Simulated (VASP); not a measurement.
# TaF3 (P1) in VASP: further runs

TaF3 is run at these levels: PBE; tasks: single point.

All numbers are computed with VASP 6.6.1; they aren't measurements. Logs are shortened: lines on timing, memory, paths and dates and some standing lists are left out, and cuts for length are marked.

## (1) The cell of the first run

The typed cell holds 4 atoms: a = 3.901 Å, b = 3.901 Å, c = 3.901 Å, α = 90.00°, β = 90.00°, γ = 90.00°.

## (2) Single point, PBE

The input, INCAR:

```
SYSTEM = TaF3
PREC     = Accurate       ! precision mode
ENCUT    = 600            ! plane-wave cutoff, eV
EDIFF    = 1E-6           ! SCF threshold, eV
ISMEAR   = -1             ! smearing method
SIGMA    = 0.1            ! smearing width, eV
LREAL    = .False.        ! projectors in reciprocal space
LASPH    = .True.         ! aspherical terms in the spheres
NELM     = 120            ! most SCF steps
ALGO     = Normal         ! electronic algorithm
ISIF     = 2              ! what is computed and relaxed
LWAVE    = .False.        ! write WAVECAR
LCHARG   = .False.        ! write CHGCAR
GGA      = PE             ! functional
NBANDS   = 24             ! bands
GGA_COMPAT= .False.
```

The input, KPOINTS:

```
Automatic mesh
0
Gamma
  3 3 3
  0 0 0
```

The input, POSCAR:

```
TaF3
1.0
    3.9012000000      0.0000000000      0.0000000000
    0.0000000000      3.9012000000      0.0000000000
    0.0000000000      0.0000000000      3.9012000000
Ta F
1 3
Direct
   -0.0016921558      0.0001680057      0.0006704674
    0.5103125924      0.0010086816      0.0012087601
   -0.0053043246      0.4942821824     -0.0076697569
    0.0111082554      0.0031090476      0.5000752461
```

Potentials or basis: VASP PAW PBE potentials, release 64 (Ta_pv, F).

On the command line:

```
$ cat potpaw_PBE.64/Ta_pv/POTCAR potpaw_PBE.64/F/POTCAR > POTCAR
$ mpirun -np 1 vasp_std > vasp.out
```

OUTCAR:

```text
SYSTEM = TaF3
   PREC = Accurate
   ENCUT = 600
   EDIFF = 1E-6
   ISMEAR = -1
   LREAL = .False.
   LASPH = .True.
   NELM = 120
   ISIF = 2
   GGA = PE

 ion  position               nearest neighbor table
   1  0.998  0.000  0.001-   2 1.90   3 1.93   4 1.95   4 1.95   3 1.97   2 2.00
   2  0.510  0.001  0.001-   1 1.90   1 2.00
   3  0.995  0.494  0.992-   1 1.93   1 1.97
   4  0.011  0.003  0.500-   1 1.95   1 1.95

  LATTYP: Found a simple cubic cell.
 ALAT       =     3.9012000000

  Lattice vectors:

 A1 = (   3.9012000000,   0.0000000000,   0.0000000000)
 A2 = (   0.0000000000,   3.9012000000,   0.0000000000)
 A3 = (   0.0000000000,   0.0000000000,   3.9012000000)

Analysis of symmetry for initial positions (statically):
=====================================================================
 Subroutine PRICEL returns:
 Original cell was already a primitive cell.

 Routine SETGRP: Setting up the symmetry group for a
 simple cubic supercell.

 Subroutine GETGRP returns: Found  1 space group operations
 (whereof  1 operations were pure point group operations)
 out of a pool of 48 trial point group operations.

The static configuration has the point symmetry C_1 .

Analysis of symmetry for dynamics (positions and initial velocities):
=====================================================================
 Subroutine PRICEL returns:
 Original cell was already a primitive cell.

 Routine SETGRP: Setting up the symmetry group for a
 simple cubic supercell.

 Subroutine GETGRP returns: Found  1 space group operations
 (whereof  1 operations were pure point group operations)
 out of a pool of 48 trial point group operations.

The dynamic configuration has the point symmetry C_1 .

 Subroutine INISYM returns: Found  1 space group operations
 (whereof  1 operations are pure point group operations),
 and found     1 'primitive' translations

----------------------------------------------------------------------------------------

                                     Primitive cell

  volume of cell :      59.3738

  direct lattice vectors                    reciprocal lattice vectors
     3.901200000  0.000000000  0.000000000     0.256331385  0.000000000  0.000000000
     0.000000000  3.901200000  0.000000000     0.000000000  0.256331385  0.000000000
     0.000000000  0.000000000  3.901200000     0.000000000  0.000000000  0.256331385

  length of vectors
     3.901200000  3.901200000  3.901200000     0.256331385  0.256331385  0.256331385

  position of ions in fractional coordinates (direct lattice)
     0.998307844  0.000168006  0.000670467
     0.510312592  0.001008682  0.001208760
     0.994695675  0.494282182  0.992330243
     0.011108255  0.003109048  0.500075246

  ion indices of the primitive-cell ions
   primitive index   ion index
                 1           1
                 2           2
                 3           3
                 4           4

----------------------------------------------------------------------------------------

 KPOINTS: Automatic mesh

Automatic generation of k-mesh.
 Grid dimensions read from file:
 generate k-points for:    3    3    3

 Generating k-lattice:

  Cartesian coordinates                     Fractional coordinates (reciprocal lattice)
     0.085443795  0.000000000  0.000000000     0.333333333  0.000000000  0.000000000
     0.000000000  0.085443795  0.000000000     0.000000000  0.333333333  0.000000000
     0.000000000  0.000000000  0.085443795     0.000000000  0.000000000  0.333333333

  Length of vectors
     0.085443795  0.085443795  0.085443795

  Shift w.r.t. Gamma in fractional coordinates (k-lattice)
     0.000000000  0.000000000  0.000000000

 Subroutine IBZKPT returns following result:
 ===========================================

 Found     14 irreducible k-points:

 Following reciprocal coordinates:
            Coordinates               Weight
  0.000000  0.000000  0.000000      1.000000
  0.333333  0.000000  0.000000      2.000000
  0.000000  0.333333  0.000000      2.000000
  0.000000  0.000000  0.333333      2.000000
  0.333333  0.333333  0.000000      2.000000
  0.000000  0.333333  0.333333      2.000000
  0.333333  0.000000  0.333333      2.000000
 -0.333333  0.333333  0.000000      2.000000
 -0.333333  0.000000  0.333333      2.000000
  0.000000 -0.333333  0.333333      2.000000
  0.333333  0.333333  0.333333      2.000000
 -0.333333  0.333333  0.333333      2.000000
 -0.333333 -0.333333  0.333333      2.000000
  0.333333 -0.333333  0.333333      2.000000
   k-points           NKPTS =     14   k-points in BZ     NKDIM =     14   number of bands    NBANDS=     24
   number of dos      NEDOS =    301   number of ions     NIONS =      4
   total plane-waves  NPLWV =  32768
   dimension x,y,z NGX =    32 NGY =   32 NGZ =   32
   dimension x,y,z NGXF=    64 NGYF=   64 NGZF=   64
   ions per type =               1   3
   NGX,Y,Z   is equivalent  to a cutoff of  13.64, 13.64, 13.64 a.u.
   NGXF,Y,Z  is equivalent  to a cutoff of  27.27, 27.27, 27.27 a.u.
 SYSTEM =  TaF3
   PREC   = accura    normal or accurate (medium, high low for compatibility)
   ISTART =      0    job   : 0-new  1-cont  2-samecut
   ICHARG =      2    charge: 1-file 2-atom 10-const
   ISPIN  =      1    spin polarized calculation?
   LNONCOLLINEAR =      F non collinear calculations
   LSORBIT =      F    spin-orbit coupling
   LASPH  =      T    aspherical Exc in radial PAW
   ENCUT  =  600.0 eV  44.10 Ry    6.64 a.u.   7.79  7.79  7.79*2*pi/ulx,y,z
   NELM   =    120;   NELMIN=  2; NELMDL= -5     # of ELM steps
   EDIFF  = 0.1E-05   stopping-criterion for ELM
   LREAL  =      F    real-space projection
   EDIFFG = 0.1E-04   stopping-criterion for IOM
   NSW    =      0    number of steps for IOM
   IBRION =     -1    ionic relax: 0-MD 1-quasi-New 2-CG
   NFREE  =      0    steps in history (QN), initial steepest desc. (CG)
   ISIF   =      2    stress and relaxation
   ISYM   =      2    0-nonsym 1-usesym 2-fastsym
   POTIM  = 0.5000    time-step for ionic-motion
   TEBEG  =    0.0;   TEEND  =   0.0 temperature during run
   PSTRESS=    0.0 pullay stress
   NELECT =      32.0000    total number of electrons
   NUPDOWN=      -1.0000    fix difference up-down
   EMIN   =  10.00;   EMAX   =-10.00  energy-range for DOS
   EFERMI =   0.00;   METHOD = LEGACY
   ISMEAR =    -1;   SIGMA  =   0.10  broadening in eV -4-tet -1-fermi 0-gaus
   EFERMI_NEDOS =   21; number of points for ismear=-14 and -15
   IALGO  =     38    algorithm
   IMIX   =      4    mixing-type and parameters
     AMIX     =   0.40;   BMIX     =  1.00
     AMIX_MAG =   1.60;   BMIX_MAG =  1.00
  volume/ion in A,a.u.               =      14.84       100.17
  Fermi-wavevector in a.u.,A,eV,Ry     =   1.332273  2.517631 24.149685  1.774952
  Thomas-Fermi vector in A             =   2.461221
   LORBIT       =      0    0 simple, 1 ext, 2 COOP (PROOUT), +10 PAW based schemes
   GGA     = PE    functional components
   LHFCALC =     F    Hartree Fock is set to
   AEXX    =    0.0000 exact exchange contribution
   IVDW    =     0    specifies the selected vdW correction
   LEPSILON=     F    determine dielectric tensor
   LRPA    =     F    only Hartree local field effects (RPA)
 non-spin polarized calculation
  energy-cutoff  :      600.00
  volume of cell :       59.37
 maximum number of plane-waves:      2003
   NGX = 15   NGY = 15   NGZ = 15

 number of electron      32.0000000 magnetization

 Free energy of the ion-electron system (eV)
  ---------------------------------------------------
  ext. energy  EPLUGINS =         0.00000000
  ---------------------------------------------------
  free energy    TOTEN  =       -25.91026333 eV

  energy without entropy =      -25.73063543  energy(sigma->0) =      -25.82044938

 E-fermi :   4.9275     XC(G=0):  -9.0580

 val. band max:        4.9216049303   @ k =  -0.3333   0.0000   0.3333
 cond. band min:       4.9287132066   @ k =   0.0000   0.3333   0.3333
 fundamental gap:      0.0071082763
 Fermi energy:         4.9274590494

 k-point     1 :       0.0000    0.0000    0.0000
  band No.  band energies     occupation
      1     -32.1997      2.00000
      2     -32.1719      2.00000
      3     -32.1678      2.00000
      4     -24.1154      2.00000
      5     -23.7939      2.00000
      6     -23.7749      2.00000
[... 16 lines left out ...]
     23      13.5896      0.00000
     24      13.8497      0.00000

 k-point     2 :       0.3333    0.0000    0.0000
  band No.  band energies     occupation
      1     -32.4829      2.00000
      2     -32.1675      2.00000
      3     -32.1634      2.00000
      4     -23.9950      2.00000
      5     -23.7700      2.00000
      6     -22.9978      2.00000
[... 16 lines left out ...]
     23      14.3442      0.00000
     24      14.7611      0.00000

 k-point     3 :       0.0000    0.3333    0.0000
  band No.  band energies     occupation
      1     -32.4520      2.00000
      2     -32.1953      2.00000
      3     -32.1662      2.00000
      4     -24.0135      2.00000
      5     -23.7831      2.00000
      6     -22.9673      2.00000
[... 16 lines left out ...]
     23      14.3444      0.00000
     24      14.6371      0.00000
[... 244 lines left out ...]
 k-point    13 :      -0.3333   -0.3333    0.3333
  band No.  band energies     occupation
      1     -32.4735      2.00000
      2     -32.4457      2.00000
      3     -32.4398      2.00000
      4     -23.0377      2.00000
      5     -22.9536      2.00000
      6     -22.9367      2.00000
[... 16 lines left out ...]
     23      12.0901      0.00000
     24      12.1306      0.00000

 k-point    14 :       0.3333   -0.3333    0.3333
  band No.  band energies     occupation
      1     -32.4734      2.00000
      2     -32.4456      2.00000
      3     -32.4399      2.00000
      4     -23.0374      2.00000
      5     -22.9538      2.00000
      6     -22.9368      2.00000
[... 16 lines left out ...]
     23      12.0927      0.00000
     24      12.1322      0.00000

------------------------ aborting loop because EDIFF is reached ----------------------------------------

  FORCE on cell =-STRESS in cart. coord.  units (eV):
  Direction    XX          YY          ZZ          XY          YZ          ZX
  --------------------------------------------------------------------------------------
  -------------------------------------------------------------------------------------
  Total       10.2690597     10.1521015     10.0423008     -0.0092913     -0.0173628     -0.0022854
  in kB      277.1064378    273.9503672    270.9874402     -0.2507225     -0.4685269     -0.0616714
  external PRESSURE =     274.0147484 kB  Pullay stress =       0.0000000 kB

 VOLUME and BASIS-vectors are now :
 -----------------------------------------------------------------------------
  energy-cutoff  :      600.00
  volume of cell :       59.37
      direct lattice vectors                 reciprocal lattice vectors
     3.901200000  0.000000000  0.000000000     0.256331385  0.000000000  0.000000000
     0.000000000  3.901200000  0.000000000     0.000000000  0.256331385  0.000000000
     0.000000000  0.000000000  3.901200000     0.000000000  0.000000000  0.256331385

 POSITION                                       TOTAL-FORCE (eV/Angst)
 -----------------------------------------------------------------------------------
      3.89460      0.00066      0.00262         1.813845     -0.803034     -0.164525
      1.99083      0.00394      0.00472        -1.725437     -0.010962      0.001505
      3.88051      1.92829      3.87128         0.020978      0.841256      0.077386
      0.04334      0.01213      1.95089        -0.109386     -0.027260      0.085635
 -----------------------------------------------------------------------------------
    total drift:                               -0.002072      0.000839      0.000238

  FREE ENERGIE OF THE ION-ELECTRON SYSTEM (eV)
  ---------------------------------------------------
  free  energy   TOTEN  =       -25.9102633256 eV

  energy  without entropy=      -25.7306354347  energy(sigma->0) =      -25.82044938
```

Wall time 22 s (1 thread of Intel Xeon 6975P-C (Granite Rapids), shared host); peak memory 0.18 GiB.

What came out:

```yaml
Free_energy: -25.9103 eV
Pressure: 27.4 GPa
Largest_force: 1.990 eV/Å
Band_gap_on_the_k_mesh: zero (band 16 reaches 5.88 eV, above the bottom of band 17 at 3.70 eV)
```

Forces in eV/Å, atoms in the order of the input:
```
Ta   1.814 -0.803 -0.165
F   -1.725 -0.011  0.002
F    0.021  0.841  0.077
F   -0.109 -0.027  0.086
```

Caveat: the k points lie up to 0.54 Å⁻¹ apart; spin-orbit coupling is left out, which moves the levels of the heavy elements; forces of over 1 eV/Å act on the atoms, so gaps and moduli don't describe the material at rest.

## (3) Single point, PBE

The input, INCAR:

```
SYSTEM = TaF3
ALGO = Normal
EDIFF = 1E-6
ENCUT = 600
GGA = PE
GGA_COMPAT = .FALSE.
ISIF = 2
ISMEAR = -1
LASPH = .TRUE.
LCHARG = .TRUE.
LELF = .TRUE.
LREAL = .FALSE.
LVHAR = .TRUE.
LWAVE = .FALSE.
NBANDS = 24
NELM = 120
PREC = Accurate
SIGMA = 0.1
```

The input, KPOINTS:

```
k-points
0
G
  3 3 3
  0 0 0
```

The input, POSCAR:

```
TaF3
1.0
    3.9012000000      0.0000000000      0.0000000000
    0.0000000000      3.9012000000      0.0000000000
    0.0000000000      0.0000000000      3.9012000000
Ta F
1 3
Direct
   -0.0019771022      0.0001780153      0.0007996158
    0.5118922837      0.0012074266      0.0014508624
   -0.0063591183      0.4933743343     -0.0091810917
    0.0132971676      0.0037228524      0.5001144398
```

Potentials or basis: VASP PAW PBE potentials, release 64 (Ta_pv, F).

On the command line:

```
$ cat potpaw_PBE.64/Ta_pv/POTCAR potpaw_PBE.64/F/POTCAR > POTCAR
$ mpirun -np 1 vasp_std > vasp.out
```

Wall time 19 s (1 thread of Intel Xeon 6975P-C (Granite Rapids), shared host); peak memory 0.18 GiB.

The run converged. Its results:

- Free energy: -25.8916 eV
- Pressure: 27.5 GPa
- Largest force: 2.302 eV/Å
- Band gap on the k mesh: zero (band 16 reaches 5.88 eV, above the bottom of band 17 at 3.70 eV)

Forces in eV/Å, atoms in the order of the input:
```
Ta   2.099 -0.927 -0.192
F   -1.998 -0.014  0.001
F    0.024  0.974  0.091
F   -0.125 -0.033  0.099
```

Stress tensor (GPa, compression positive):
```
27.92 -0.04 -0.01
-0.04 27.53 -0.06
-0.01 -0.06 27.12
```

Levels at points of the mesh, in eV from the Fermi level:
| k point | band 13 | band 14 | band 15 | band 16 | band 17 | band 18 |
| --- | --- | --- | --- | --- | --- | --- |
| (0.00, 0.00, 0.00) | -9.17 | -9.16 | -9.15 | -1.23 | -1.23 | -1.21 |

Caveat: the k points lie up to 0.54 Å⁻¹ apart; spin-orbit coupling is left out, which moves the levels of the heavy elements; forces of over 1 eV/Å act on the atoms, so gaps and moduli don't describe the material at rest.

## (4) Single point, PBE

The input, INCAR:

```
SYSTEM = TaF3
ALGO     = Normal         ! electronic algorithm
EDIFF    = 1E-6           ! SCF threshold, eV
ENCUT    = 600            ! plane-wave cutoff, eV
GGA      = PE             ! functional
GGA_COMPAT= .False.      
ISIF     = 2              ! what is computed and relaxed
ISMEAR   = -1             ! smearing method
LASPH    = .True.         ! aspherical terms in the spheres
LCHARG   = .True.         ! write CHGCAR
LELF     = .True.         ! ELF
LREAL    = .False.        ! projectors in reciprocal space
LVHAR    = .True.       
LWAVE    = .False.        ! write WAVECAR
NBANDS   = 24             ! bands
NELM     = 120            ! most SCF steps
PREC     = Accurate       ! precision mode
SIGMA    = 0.1            ! smearing width, eV
```

The input, KPOINTS:

```
k-points
0
Gamma
  3 3 3
  0 0 0
```

The input, POSCAR:

```
TaF3
1.0
    3.9012000000      0.0000000000      0.0000000000
    0.0000000000      3.9012000000      0.0000000000
    0.0000000000      0.0000000000      3.9012000000
Ta F
1 3
Direct
   -0.0022345572      0.0001759474      0.0009261899
    0.5132234952      0.0014044288      0.0016930809
   -0.0074108259      0.4925875672     -0.0106803990
    0.0154696275      0.0043323522      0.5001660064
```

On the command line:

```
$ cat potpaw_PBE.64/Ta_pv/POTCAR potpaw_PBE.64/F/POTCAR > POTCAR
$ mpirun -np 1 vasp_std > vasp.out
```

Wall time 21 s (1 thread of Intel Xeon 6975P-C (Granite Rapids), shared host); peak memory 0.18 GiB.

It converged, with:

| Quantity | Value |
| --- | --- |
| Free energy | -25.8733 eV |
| Pressure | 27.6 GPa |
| Largest force | 2.568 eV/Å |
| Band gap on the k mesh | zero (band 16 reaches 5.88 eV, above the bottom of band 17 at 3.71 eV) |

Forces on the atoms (eV/Å):
```
Ta   2.342 -1.032 -0.216
F   -2.232 -0.017  0.001
F    0.027  1.087  0.105
F   -0.137 -0.038  0.110
```

Stress tensor (GPa, compression positive):
```
28.11 -0.05 -0.01
-0.05 27.66 -0.08
-0.01 -0.08 27.14
```

Levels at points of the mesh, in eV from the Fermi level:
```tsv
k point	band 13	band 14	band 15	band 16	band 17	band 18
(0.00, 0.00, 0.00)	-9.17	-9.16	-9.15	-1.23	-1.22	-1.20
```

Caveat: the k points lie up to 0.54 Å⁻¹ apart; spin-orbit coupling is left out, which moves the levels of the heavy elements; forces of over 1 eV/Å act on the atoms, so gaps and moduli don't describe the material at rest.

[end of part 1 of 2]
